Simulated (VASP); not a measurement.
## BeH2: relaxation of cell and atoms with PBE

BeH2:

```xyz
3
Lattice="2.9204 0.0000 0.0000 0.0000 2.9204 0.0000 0.0000 0.0000 3.1289" Properties=species:S:1:pos:R:3 pbc="T T T"
Be    0.0000    0.0000    1.5644
H     0.0000    1.4602    1.5644
H     1.4602    0.0000    1.5644
```

| Item | Value |
| --- | --- |
| Program | VASP 6.6.1 |
| Task | relaxation of cell and atoms |
| Functional | PBE |
| Potentials or basis | VASP PAW PBE potentials, release 64 (Be, H) |
| Cutoff | 600 eV |
| k mesh | 16 × 16 × 14 |
| Occupations | gaussian, width 0.1 eV |
| Spin | no spin polarisation |
| Dipole correction | no |
| Further INCAR settings | ALGO = Normal; EDIFF = 1e-07; IBRION = 2; EDIFFG = -0.01; NSW = 100; ISIF = 3 |

```json
{"Relaxed volume": "8.97 Å³/atom", "Relaxed cell": "a = 2.933 Å, b = 2.933 Å, c = 3.126 Å, α = 90.00°, β = 90.00°, γ = 90.00°", "Space group after relaxing (to 0.05 Å)": "P4/mmm (No. 123)", "Energy gained by relaxing": "0.2 meV/atom", "Ionic steps": "3", "Pressure after relaxing": "-0.1 GPa", "Band gap on the k mesh": "zero (band 2 reaches 2.11 eV, above the bottom of band 3 at -0.19 eV)"}
```

The path:
| step | energy change (eV) | largest force (eV/Å) | pressure (GPa) | volume (Å³) |
| --- | --- | --- | --- | --- |
| 1 | 0.0000 | 0.0000 | 0.53 | 26.68 |
| 2 | -0.0005 | 0.0000 | 0.20 | 26.80 |
| 3 | -0.0006 | 0.0000 | -0.08 | 26.90 |

Final structure:
```cif
data_structure
_symmetry_space_group_name_H-M 'P 1'
_symmetry_Int_Tables_number 1
_cell_length_a 2.9333
_cell_length_b 2.9333
_cell_length_c 3.1260
_cell_angle_alpha 90.000
_cell_angle_beta 90.000
_cell_angle_gamma 90.000
_cell_volume 26.90
loop_
_atom_site_label
_atom_site_type_symbol
_atom_site_fract_x
_atom_site_fract_y
_atom_site_fract_z
_atom_site_occupancy
Be1 Be 0.00000 0.00000 0.50000 1
H1 H 0.00000 0.50000 0.50000 1
H2 H 0.50000 0.00000 0.50000 1
```

Levels at points of the mesh, in eV from the Fermi level:
```
           k point  band 1  band 2  band 3  band 4  band 5  band 6
(0.00, 0.00, 0.00)   -9.10    1.55    5.35    5.86    5.86    7.22
(0.50, 0.00, 0.00)   -6.00   -5.62    7.24    7.36    8.18   10.36
(0.50, 0.50, 0.00)   -4.76   -4.76    1.32    4.85    8.94   15.17
(0.00, 0.00, 0.50)   -7.78   -1.61    2.03    6.73    6.73   14.42
(0.50, 0.00, 0.50)   -5.14   -4.36    1.07    5.01    8.06   12.79
(0.50, 0.50, 0.50)   -4.08   -4.08    3.55    4.10    7.11    8.12
```

It took 120 s on 1 thread of Intel(R) Xeon(R) Platinum 8175M CPU @ 2.50GHz (Skylake/Cascade Lake), with other jobs on the host, peak memory 0.21 GiB.
